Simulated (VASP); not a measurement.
GaFeO, 6 atoms in the cell. The typed cell holds 6 atoms: a = 3.312 Å, b = 3.302 Å, c = 6.993 Å, α = 90.11°, β = 90.10°, γ = 89.72°. 

- Program: VASP 6.6.1
- Task: single point
- Functional: PBE
- Potentials or basis: VASP PAW PBE potentials, release 64 (Fe, O, Ga_d)
- Cutoff: 520 eV
- k mesh: 5 × 5 × 3, shifted
- Occupations: gaussian, width 0.2434 eV
- Spin: collinear spin, ferrimagnetic start
- Starting moments: [-1.75, 2.81, 0.05, 0.03, -0.03, 0.01] μB
- Hubbard terms: Fe d U = 6.34 eV
- Dipole correction: no
- k mesh for the DOS: 8 × 8 × 5
- Charge: 1
- Occupations for the DOS: tetrahedron
- Further INCAR settings: ALGO = Normal; EDIFF = 1e-06; NBANDS = 40; NELECT = 53.0

Potentials or basis: VASP PAW PBE potentials, release 64 (Fe, O, Ga_d).

Launch:

```console
$ cat potpaw_PBE.64/Fe/POTCAR potpaw_PBE.64/O/POTCAR potpaw_PBE.64/Ga_d/POTCAR > POTCAR
$ cp INCAR.step1 INCAR
$ cp KPOINTS.step1 KPOINTS
$ mpirun -np 1 vasp_std > vasp.out
$ cp INCAR.step2 INCAR
$ cp KPOINTS.step2 KPOINTS
$ mpirun -np 1 vasp_std > vasp.out
```

Hardware: 1 thread of AMD EPYC 7571, on a shared host.

Task: Estimate the wall time of this run.

Result: Wall time 41 min on 1 thread of AMD EPYC 7571, with other jobs on the host, peak memory 0.72 GiB. Counts: k points 162.
